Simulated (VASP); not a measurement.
A run of VASP 6.6.1 is set up as follows.

Contents of INCAR:

```
SYSTEM = LaScN2
PREC = Accurate ; ENCUT = 910
EDIFF = 1E-6 ; ISMEAR = -1
SIGMA = 0.02 ; LREAL = .False.
LASPH = .True. ; NELM = 200
ALGO = Normal ; ISIF = 2
LWAVE = .False. ; LCHARG = .True.
GGA = PE ; LELF = .True.
LVHAR = .True. ; NBANDS = 24
GGA_COMPAT = .False. ; LMAXMIX = 6
```

KPOINTS

```
regular mesh
0
Gamma
  12 12 4
  0 0 0
```

The input POSCAR:

```
LaScN2
1.0
    3.8336152438      0.0000000000      0.0000000000
   -1.9168076219      3.3080990329      0.0000000000
    0.0000000000      0.0000000000      5.7195678437
Sc La N
1 1 2
Direct
    0.3331692444      0.6663384888     -0.0038998915
    0.6670361930      0.3340723860      0.4761261566
    0.3332246186      0.6664492372      0.3524637257
    0.6665699440      0.3331398880      0.9253100092
```

Potentials or basis: VASP PAW PBE potentials, release 64 (Sc_sv, La, N_h).

Run with:

```sh
$ cat potpaw_PBE.64/Sc_sv/POTCAR potpaw_PBE.64/La/POTCAR potpaw_PBE.64/N_h/POTCAR > POTCAR
$ mpirun -np 1 vasp_std > vasp.out
```

**Question.** What does it give for the pressure?

**Answer.** 0.5 GPa.

**Question.** What does it give for the largest force?

**Answer.** 0.122 eV/Å.

**Question.** Predict the band gap on the k mesh.

**Answer.** 1.99 eV (least direct gap 2.32 eV).

Forces on the atoms (eV/Å):
```
Sc   0.000 -0.002 -0.113
La   0.000  0.001  0.034
N    0.000 -0.002  0.122
N    0.000  0.002 -0.044
```

Caveat: the cell differs from its parent crystal (uniaxial x strain +0.4%); the cutoff is under 1.25 times the usual one of these potentials, so pressure, stress and relaxed cells hold a basis-set (Pulay) error; spin-orbit coupling is left out, which moves the levels of the heavy elements. A k mesh can miss the band edges.

The PBE single point behind this (4 atoms in its input) needed 7.7 min of wall time on one MPI rank of AMD EPYC 9R45 (Zen 5). The host was shared with other jobs.
